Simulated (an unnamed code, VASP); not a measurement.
## B3N4 in VASP and in the unnamed code

```
CELL_PARAMETERS angstrom
5.01078 0.00000 0.00000
-1.25270 3.37591 0.00000
0.00000 0.00000 23.44094
ATOMIC_POSITIONS crystal
N 0.02252 0.09009 0.17064
N 0.52252 0.09009 0.17064
N 0.30695 0.22778 0.26105
N 0.80695 0.22778 0.26105
N 0.08665 0.34663 0.35335
N 0.58665 0.34663 0.35335
N 0.71871 0.62488 0.52647
N 0.71871 0.62488 0.57340
B 0.28421 0.13682 0.20075
B 0.78421 0.13682 0.20075
B 0.06735 0.26942 0.28955
B 0.56735 0.26942 0.28955
B 0.34371 0.37488 0.38142
B 0.84371 0.37488 0.38142
```

Alike in both runs: task single point; functional PBE; dispersion D3(BJ); k mesh 6 × 8 × 1; occupations gaussian, width 0.05 eV; no spin polarisation.

|  | VASP | unnamed code |
| --- | --- | --- |
| version | VASP 6.6.1 | unnamed code |
| potentials or method | VASP PAW PBE potentials, release 64 (N, B) | scalar-relativistic, plane waves, PAW |
| plane-wave cutoff (eV) | 520 | 420 |
| valence electrons in the cell | 58 | 58 |

```tsv
	VASP	unnamed code	unnamed code less VASP
gap on the k mesh at the Fermi level (eV)	none	none	-
rms of the force components (eV/Å)	1.171	1.072	-0.0983
work function, face that differs most (eV)	5.06	5.06	-0.001
```

A gap of «none» marks a metal or a gap that the smearing closes. The unnamed code's warnings: vacuum below fermi.

Noted on VASP's run: the standard files for N, O and F lose accuracy on very short bonds.

How long it took:

- unnamed code: 171 s of wall time on 1 thread of an Arm Neoverse N1, started by `dft run input.yaml --threads 1 --pin off --max-ram 3072MiB --backend cpu --events-out ev --progress --plain --runs-dir out`.

Each time is that of a single run on a host shared with other jobs, which can slow it. A run may also have computed things that aren't shown. The unnamed code was a development build. These times show the scale of the cost.
